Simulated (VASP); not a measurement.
# MgNi3Te4 (P-3m1) in VASP: a series of runs

The runs below take MgNi3Te4 through relaxation of cell and atoms, single point, with PBE.

Everything below comes from runs of VASP 6.6.1. Logs are shortened: lines on timing, memory, paths and dates and some standing lists are left out, and cuts for length are marked.

**1. The cell of the first run**

Symmetry: P-3m1, No. 164, trigonal system. The conventional cell has a = 4.102 Å, b = 4.102 Å, c = 11.235 Å, α = 90.00°, β = 90.00°, γ = 120.00°. Within 3.9 Å of Mg (site symmetry -3m) lie 2 Ni at 2.94 Å and 6 Te at 2.95 Å. Ni (site symmetry -3m) has 2 Ni at 2.68 Å and 6 Te at 2.68 Å within 3.5 Å. Ni (site symmetry 3m) has 6 Te at 2.65 to 2.76 Å and 1 Ni at 2.68 Å and 1 Mg at 2.94 Å within 3.5 Å. Within 3.6 Å of Te (site symmetry 3m) lie 3 Ni at 2.65 Å and 3 Mg at 2.95 Å and 3 Te at 3.52 Å. Within 3.6 Å of Te (site symmetry 3m) lie 6 Ni at 2.68 to 2.76 Å and 6 Te at 3.44 to 3.52 Å.

**2. Relaxation of cell and atoms, PBE**

The input, INCAR:

```
SYSTEM = MgNi3Te4
PREC     = Accurate       ! precision mode
ENCUT    = 600            ! plane-wave cutoff, eV
EDIFF    = 1E-7           ! SCF threshold, eV
ISMEAR   = 0              ! smearing method
SIGMA    = 0.1            ! smearing width, eV
LREAL    = .False.        ! projectors in reciprocal space
LASPH    = .True.         ! aspherical terms in the spheres
NELM     = 120            ! most SCF steps
ALGO     = Normal         ! electronic algorithm
ISIF     = 3              ! what is computed and relaxed
LWAVE    = .False.        ! write WAVECAR
LCHARG   = .False.        ! write CHGCAR
GGA      = PE             ! functional
IBRION   = 2              ! ionic algorithm
NSW      = 100            ! ionic steps
EDIFFG   = -0.01          ! ionic threshold
GGA_COMPAT= .False.      
NELMIN   = 4
```

The input, KPOINTS:

```
Automatic mesh
0
Gamma
  12 12 4
  0 0 0
```

The input, POSCAR:

```
MgNi3Te4
1.0
    4.1015158000      0.0000000000      0.0000000000
   -2.0507579000      3.5520168000      0.0000000000
    0.0000000000      0.0000000000     11.2347574000
Mg Ni Te
1 3 4
Direct
    0.0000000000      0.0000000000      0.0000000000
    0.0000000000      0.0000000000      0.5000000000
    0.0000000000      0.0000000000      0.2618430000
    0.0000000000      0.0000000000      0.7381570000
    0.3333333000      0.6666667000      0.1563150000
    0.3333333000      0.6666667000      0.6113180000
    0.6666667000      0.3333333000      0.3886820000
    0.6666667000      0.3333333000      0.8436850000
```

Potentials or basis: VASP PAW PBE potentials, release 64 (Mg, Ni, Te).

Launch:

```console
$ cat potpaw_PBE.64/Mg/POTCAR potpaw_PBE.64/Ni/POTCAR potpaw_PBE.64/Te/POTCAR > POTCAR
$ mpirun -np 1 vasp_std > vasp.out
```

OUTCAR:

```text
SYSTEM = MgNi3Te4
   PREC = Accurate
   ENCUT = 600
   EDIFF = 1E-7
   ISMEAR = 0
   LREAL = .False.
   LASPH = .True.
   NELM = 120
   ISIF = 3
   GGA = PE
   IBRION = 2
   NSW = 100
   EDIFFG = -0.01
   NELMIN = 4

 ion  position               nearest neighbor table
   1  0.000  0.000  0.000-   3 2.94   4 2.94   5 2.95   8 2.95   5 2.95   8 2.95   8 2.95   5 2.95

   2  0.000  0.000  0.500-   3 2.68   4 2.68   6 2.68   7 2.68   6 2.68   7 2.68   7 2.68   6 2.68

   3  0.000  0.000  0.262-   5 2.65   5 2.65   5 2.65   2 2.68   7 2.76   7 2.76   7 2.76   1 2.94

   4  0.000  0.000  0.738-   8 2.65   8 2.65   8 2.65   2 2.68   6 2.76   6 2.76   6 2.76   1 2.94

   5  0.333  0.667  0.156-   3 2.65   3 2.65   3 2.65   1 2.95   1 2.95   1 2.95   7 3.52   7 3.52
                             7 3.52
   6  0.333  0.667  0.611-   2 2.68   2 2.68   2 2.68   4 2.76   4 2.76   4 2.76   7 3.44   7 3.44
                             7 3.44   8 3.52   8 3.52   8 3.52
   7  0.667  0.333  0.389-   2 2.68   2 2.68   2 2.68   3 2.76   3 2.76   3 2.76   6 3.44   6 3.44
                             6 3.44   5 3.52   5 3.52   5 3.52
   8  0.667  0.333  0.844-   4 2.65   4 2.65   4 2.65   1 2.95   1 2.95   1 2.95   6 3.52   6 3.52
                             6 3.52

  LATTYP: Found a hexagonal cell.
 ALAT       =     4.1015158000
 C/A-ratio  =     2.7391720398

  Lattice vectors:

 A1 = (   4.1015158000,   0.0000000000,   0.0000000000)
 A2 = (  -2.0507579000,   3.5520168000,   0.0000000000)
 A3 = (   0.0000000000,   0.0000000000,  11.2347574000)

Analysis of symmetry for initial positions (statically):
=====================================================================
 Subroutine PRICEL returns:
 Original cell was already a primitive cell.

 Routine SETGRP: Setting up the symmetry group for a
 hexagonal supercell.

 Subroutine GETGRP returns: Found 12 space group operations
 (whereof 12 operations were pure point group operations)
 out of a pool of 24 trial point group operations.

The static configuration has the point symmetry D_3d.

Analysis of symmetry for dynamics (positions and initial velocities):
=====================================================================
 Subroutine PRICEL returns:
 Original cell was already a primitive cell.

 Routine SETGRP: Setting up the symmetry group for a
 hexagonal supercell.

 Subroutine GETGRP returns: Found 12 space group operations
 (whereof 12 operations were pure point group operations)
 out of a pool of 24 trial point group operations.

The dynamic configuration has the point symmetry D_3d.

 Subroutine INISYM returns: Found 12 space group operations
 (whereof 12 operations are pure point group operations),
 and found     1 'primitive' translations

----------------------------------------------------------------------------------------

                                     Primitive cell

  volume of cell :     163.6753

  direct lattice vectors                    reciprocal lattice vectors
     4.101515800  0.000000000  0.000000000     0.243812300  0.140765100  0.000000000
    -2.050757900  3.552016800  0.000000000     0.000000000  0.281530200  0.000000000
     0.000000000  0.000000000 11.234757400     0.000000000  0.000000000  0.089009488

  length of vectors
     4.101515800  4.101515733 11.234757400     0.281530195  0.281530200  0.089009488

  position of ions in fractional coordinates (direct lattice)
     0.000000000  0.000000000  0.000000000
     0.000000000  0.000000000  0.500000000
     0.000000000  0.000000000  0.261843000
     0.000000000  0.000000000  0.738157000
     0.333333300  0.666666700  0.156315000
     0.333333300  0.666666700  0.611318000
     0.666666700  0.333333300  0.388682000
     0.666666700  0.333333300  0.843685000

  ion indices of the primitive-cell ions
   primitive index   ion index
                 1           1
                 2           2
                 3           3
                 4           4
                 5           5
                 6           6
                 7           7
                 8           8

----------------------------------------------------------------------------------------

 KPOINTS: Automatic mesh

Automatic generation of k-mesh.
 Grid dimensions read from file:
 generate k-points for:   12   12    4

 Generating k-lattice:

  Cartesian coordinates                     Fractional coordinates (reciprocal lattice)
     0.020317692  0.011730425  0.000000000     0.083333333 -0.000000000  0.000000000
     0.000000000  0.023460850  0.000000000     0.000000000  0.083333333  0.000000000
     0.000000000  0.000000000  0.022252372     0.000000000  0.000000000  0.250000000

  Length of vectors
     0.023460850  0.023460850  0.022252372

  Shift w.r.t. Gamma in fractional coordinates (k-lattice)
     0.000000000  0.000000000  0.000000000

 Subroutine IBZKPT returns following result:
 ===========================================

 Found     69 irreducible k-points:

 Following reciprocal coordinates:
            Coordinates               Weight
  0.000000  0.000000  0.000000      1.000000
  0.083333  0.000000  0.000000      6.000000
  0.166667 -0.000000  0.000000      6.000000
  0.250000  0.000000  0.000000      6.000000
  0.333333 -0.000000  0.000000      6.000000
  0.416667 -0.000000  0.000000      6.000000
[... 16 lines left out ...]
  0.166667 -0.000000  0.250000      6.000000
  0.000000  0.166667  0.250000      6.000000
 [... further k-points ...]
   k-points           NKPTS =     69   k-points in BZ     NKDIM =     69   number of bands    NBANDS=     33
   number of dos      NEDOS =    301   number of ions     NIONS =      8
   total plane-waves  NPLWV = 116640
   dimension x,y,z NGX =    36 NGY =   36 NGZ =   90
   dimension x,y,z NGXF=    72 NGYF=   72 NGZF=  180
   ions per type =               1   3   4
   NGX,Y,Z   is equivalent  to a cutoff of  14.59, 14.59, 13.32 a.u.
   NGXF,Y,Z  is equivalent  to a cutoff of  29.18, 29.18, 26.64 a.u.
 SYSTEM =  MgNi3Te4
   PREC   = accura    normal or accurate (medium, high low for compatibility)
   ISTART =      0    job   : 0-new  1-cont  2-samecut
   ICHARG =      2    charge: 1-file 2-atom 10-const
   ISPIN  =      1    spin polarized calculation?
   LNONCOLLINEAR =      F non collinear calculations
   LSORBIT =      F    spin-orbit coupling
   LASPH  =      T    aspherical Exc in radial PAW
   ENCUT  =  600.0 eV  44.10 Ry    6.64 a.u.   8.19  8.19 22.44*2*pi/ulx,y,z
   NELM   =    120;   NELMIN=  4; NELMDL= -5     # of ELM steps
   EDIFF  = 0.1E-06   stopping-criterion for ELM
   LREAL  =      F    real-space projection
   EDIFFG = -.1E-01   stopping-criterion for IOM
   NSW    =    100    number of steps for IOM
   IBRION =      2    ionic relax: 0-MD 1-quasi-New 2-CG
   NFREE  =      1    steps in history (QN), initial steepest desc. (CG)
   ISIF   =      3    stress and relaxation
   ISYM   =      2    0-nonsym 1-usesym 2-fastsym
   POTIM  = 0.5000    time-step for ionic-motion
   TEBEG  =    0.0;   TEEND  =   0.0 temperature during run
   PSTRESS=    0.0 pullay stress
   NELECT =      56.0000    total number of electrons
   NUPDOWN=      -1.0000    fix difference up-down
   EMIN   =  10.00;   EMAX   =-10.00  energy-range for DOS
   EFERMI =   0.00;   METHOD = LEGACY
   ISMEAR =     0;   SIGMA  =   0.10  broadening in eV -4-tet -1-fermi 0-gaus
   EFERMI_NEDOS =   21; number of points for ismear=-14 and -15
   IALGO  =     38    algorithm
   IMIX   =      4    mixing-type and parameters
     AMIX     =   0.40;   BMIX     =  1.00
     AMIX_MAG =   1.60;   BMIX_MAG =  1.00
  volume/ion in A,a.u.               =      20.46       138.07
  Fermi-wavevector in a.u.,A,eV,Ry     =   1.145011  2.163758 17.837933  1.311051
  Thomas-Fermi vector in A             =   2.281701
   LORBIT       =      0    0 simple, 1 ext, 2 COOP (PROOUT), +10 PAW based schemes
   GGA     = PE    functional components
   LHFCALC =     F    Hartree Fock is set to
   AEXX    =    0.0000 exact exchange contribution
   IVDW    =     0    specifies the selected vdW correction
   LEPSILON=     F    determine dielectric tensor
   LRPA    =     F    only Hartree local field effects (RPA)
 conjugate gradient relaxation of ions
 non-spin polarized calculation
 Gauss-broadening in eV      SIGMA  =   0.10
  energy-cutoff  :      600.00
  volume of cell :      163.68
 maximum number of plane-waves:      5528
 NGX is ok and might be reduce to    36
   NGX = 17   NGY = 17   NGZ = 45

--------------------------------------- Ionic step        1  -------------------------------------------

 number of electron      55.9999982 magnetization

 Free energy of the ion-electron system (eV)
  ---------------------------------------------------
  ext. energy  EPLUGINS =         0.00000000
  ---------------------------------------------------
  free energy    TOTEN  =       -32.69543895 eV

  energy without entropy =      -32.67323737  energy(sigma->0) =      -32.68433816

------------------------ aborting loop because EDIFF is reached ----------------------------------------

  FORCE on cell =-STRESS in cart. coord.  units (eV):
  Direction    XX          YY          ZZ          XY          YZ          ZX
  --------------------------------------------------------------------------------------
  -------------------------------------------------------------------------------------
  Total       -0.0598145     -0.0598145     -0.0939165     -0.0000000      0.0000000      0.0000000
  in kB       -0.5855096     -0.5855096     -0.9193254     -0.0000000      0.0000000      0.0000000
  external PRESSURE =      -0.6967815 kB  Pullay stress =       0.0000000 kB
[... 153 lines left out ...]
  energy  without entropy=      -32.6733339635  energy(sigma->0) =      -32.68441299

--------------------------------------- Ionic step        5  -------------------------------------------

 number of electron      55.9999981 magnetization

 Free energy of the ion-electron system (eV)
  ---------------------------------------------------
  ext. energy  EPLUGINS =         0.00000000
  ---------------------------------------------------
  free energy    TOTEN  =       -32.69552464 eV

  energy without entropy =      -32.67337600  energy(sigma->0) =      -32.68445032

 E-fermi :   8.0896     XC(G=0): -10.5433

 val. band max:        8.0860696592   @ k =   0.0000   0.0000   0.5000
 cond. band min:       8.0980206209   @ k =  -0.1667   0.4167   0.2500
 fundamental gap:      0.0119509617
 Fermi energy:         8.0896196896

 k-point     1 :       0.0000    0.0000    0.0000
  band No.  band energies     occupation
      1      -5.6861      2.00000
      2      -4.6921      2.00000
      3      -4.1841      2.00000
      4      -2.7699      2.00000
      5       1.8056      2.00000
      6       4.0592      2.00000
[... 853 lines left out ...]
     32      11.1203      0.00000
     33      11.5509      0.00000

 [... further k-points ...]

------------------------ aborting loop because EDIFF is reached ----------------------------------------

  FORCE on cell =-STRESS in cart. coord.  units (eV):
  Direction    XX          YY          ZZ          XY          YZ          ZX
  --------------------------------------------------------------------------------------
  -------------------------------------------------------------------------------------
  Total        0.0171942      0.0171942     -0.0079896      0.0000000      0.0000000     -0.0000000
  in kB        0.1684835      0.1684835     -0.0782887      0.0000000      0.0000000     -0.0000000
  external PRESSURE =       0.0862261 kB  Pullay stress =       0.0000000 kB
[... 23 lines left out ...]
  FREE ENERGIE OF THE ION-ELECTRON SYSTEM (eV)
  ---------------------------------------------------
  free  energy   TOTEN  =       -32.6955246386 eV

  energy  without entropy=      -32.6733760016  energy(sigma->0) =      -32.68445032

 reached required accuracy - stopping structural energy minimisation
```

It took 26 min on 1 thread of Oxide Virtual Turin-like, shared host; peak memory 0.64 GiB.

Results:

- Free energy: -32.6955 eV
- Relaxed volume: 20.44 Å³/atom
- Relaxed cell: a = 4.101 Å, b = 4.101 Å, c = 11.228 Å, α = 90.00°, β = 90.00°, γ = 120.00°
- Space group after relaxing (to 0.1 Å): P-3m1 (No. 164)
- Energy gained by relaxing: 0.0 meV/atom
- Ionic steps: 5
- Pressure after relaxing: 0.0 GPa
- Largest force after relaxing: 0.009 eV/Å
- Band gap on the k mesh: zero (bands 28 and 29 overlap by 1.23 eV)

Forces on the atoms (eV/Å):
```
Mg   0.000  0.000  0.000
Ni   0.000  0.000  0.000
Ni   0.000  0.000 -0.009
Ni   0.000  0.000  0.009
Te   0.000  0.000 -0.008
Te   0.000  0.000  0.002
Te   0.000  0.000 -0.002
Te   0.000  0.000  0.008
```

Final structure:
```yaml
crystal:
  lattice:
    - [4.10071, 0.00000, 0.00000]
    - [-2.05035, 3.55132, 0.00000]
    - [0.00000, 0.00000, 11.22760]
  atoms:
    - { symbol: Mg, position: [0.00000, 0.00000, 0.00000] }
    - { symbol: Ni, position: [0.00000, 0.00000, 0.50000] }
    - { symbol: Ni, position: [0.00000, 0.00000, 0.26176] }
    - { symbol: Ni, position: [0.00000, 0.00000, 0.73824] }
    - { symbol: Te, position: [0.33333, 0.66667, 0.15620] }
    - { symbol: Te, position: [0.33333, 0.66667, 0.61130] }
    - { symbol: Te, position: [0.66667, 0.33333, 0.38870] }
    - { symbol: Te, position: [0.66667, 0.33333, 0.84380] }
```

Caveat: spin-orbit coupling is left out, which moves the levels of the heavy elements. Spin polarisation is off, so any magnetic state and its effect on volume and gap are missing.

**3. Single point, PBE, collinear spin, ferromagnetic start**

The input, INCAR:

```
ALGO     = Normal         # electronic algorithm
EDIFF    = 1E-6           # SCF threshold, eV
ENCUT    = 600            # plane-wave cutoff, eV
GGA      = PE             # functional
GGA_COMPAT= F            
ISIF     = 2              # what is computed and relaxed
ISMEAR   = 0              # smearing method
ISPIN    = 2              # spin polarisation
LASPH    = T              # aspherical terms in the spheres
LCHARG   = T              # write CHGCAR
LELF     = T              # ELF
LMAXMIX  = 4              # l up to which the mixer works
LORBIT   = 11             # projections on sites
LREAL    = F              # projectors in reciprocal space
LVHAR    = T            
LWAVE    = F              # write WAVECAR
MAGMOM   = 0 2 2 2 0 0 0 0 # initial moments
NBANDS   = 42             # bands
NELM     = 200            # most SCF steps
PREC     = Accurate       # precision mode
SIGMA    = 0.1            # smearing width, eV
```

The input, KPOINTS:

```
k-points
0
Gamma
  6 6 2
```

POSCAR is that of step 2.

Potentials or basis: VASP PAW PBE potentials, release 64 (Mg, Ni, Te).

Launch:

```console
$ cat potpaw_PBE.64/Mg/POTCAR potpaw_PBE.64/Ni/POTCAR potpaw_PBE.64/Te/POTCAR > POTCAR
$ mpirun -np 1 vasp_std > vasp.out
```

Wall time 5.5 min (1 thread of Oxide Virtual Turin-like, shared host); peak memory 0.5 GiB.

The run converged. Its results:

```
Free energy                                           : -32.7030 eV
Pressure                                              : 0.0 GPa
Largest force                                         : 0.102 eV/Å
Band gap on the k mesh                                : zero (filled and empty bands overlap)
Net moment                                            : 0.01 μB per cell
Valence electrons inside the program's atomic spheres : Mg 0.32; Ni 9.25, 9.20 (each value once); Te 3.42, 3.31 (each value once)
```

Forces on the atoms (eV/Å):
```
Mg   0.000  0.000  0.000
Ni   0.000  0.000  0.000
Ni   0.000  0.000  0.026
Ni   0.000  0.000 -0.026
Te   0.000  0.000 -0.035
Te   0.000  0.000  0.102
Te   0.000  0.000 -0.102
Te   0.000  0.000  0.035
```

Stress tensor (GPa, compression positive):
```
 0.03  0.00  0.00
 0.00  0.03  0.00
 0.00  0.00 -0.12
```

Levels at points of the mesh, in eV from the Fermi level:
Spin up:
| k point | band 26 | band 27 | band 28 | band 29 | band 30 | band 31 |
| --- | --- | --- | --- | --- | --- | --- |
| (0.00, 0.00, 0.00) | -0.11 | 0.71 | 0.71 | 0.83 | 0.95 | 0.95 |
| (0.50, 0.00, 0.00) | -0.85 | -0.54 | -0.26 | 0.27 | 0.28 | 1.56 |
| (0.00, 0.00, 0.50) | 0.01 | 0.01 | 0.56 | 0.56 | 1.00 | 1.00 |
| (0.50, 0.00, 0.50) | -0.92 | -0.66 | 0.05 | 0.28 | 0.76 | 1.13 |
Spin down:
| k point | band 26 | band 27 | band 28 | band 29 | band 30 | band 31 |
| --- | --- | --- | --- | --- | --- | --- |
| (0.00, 0.00, 0.00) | -0.11 | 0.71 | 0.71 | 0.83 | 0.95 | 0.95 |
| (0.50, 0.00, 0.00) | -0.85 | -0.54 | -0.26 | 0.27 | 0.28 | 1.56 |
| (0.00, 0.00, 0.50) | 0.02 | 0.02 | 0.56 | 0.56 | 1.00 | 1.00 |
| (0.50, 0.00, 0.50) | -0.92 | -0.66 | 0.05 | 0.28 | 0.76 | 1.13 |

Caveat: the moments typed at the start vanished in this run; spin-orbit coupling is left out, which moves the levels of the heavy elements.

The gap in the log of VASP goes by the Fermi energy; the results here count the filled bands.